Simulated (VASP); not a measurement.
The system is MgSe.

```xyz
2
Lattice="0.0000 2.9884 2.9884 2.9884 0.0000 2.9884 2.9884 2.9884 0.0000" Properties=species:S:1:pos:R:3 pbc="T T T"
Mg    0.0000    0.0000    0.0000
Se    1.4942    1.4942    1.4942
```

This cell differs from its parent crystal: strain +0.5%.

Base run:

```yaml
Program: VASP 6.6.1
Functional: r2SCAN
Potentials_or_basis: VASP PAW PBE potentials, release 64 (Mg, Se)
Cutoff: 660 eV
k_mesh: 8 × 8 × 8
Occupations: gaussian, width 0.01 eV
Spin: no spin polarisation
```

Its results: band gap on the k mesh 3.25 eV, direct; pressure -0.9 GPa.

**Question.** The run is repeated on the same cell with these changes: functional from r2SCAN to PBE; cutoff from 660 eV to 600 eV; k mesh from 8 × 8 × 8 to 4 × 4 × 4. What comes out?

**Answer.** Band gap on the k mesh 2.57 eV, direct; pressure 0.5 GPa.

Several settings changed at once, so the effect can't be laid on one alone.

Caveats: some runs use coarse meshes; the PAW data sets were made with another functional, which shifts forces and pressure a little (some runs).

Wall times with 2 atoms in the input: PBE single point, 9.4 s; r2SCAN single point, 73 s. They ran on one MPI rank of Intel Xeon Platinum 8375C (Ice Lake). Launch command: `mpirun -np 1 vasp_std > vasp.out`. Each time covers all that its run computed. The hosts were shared with other jobs, which can slow a run.
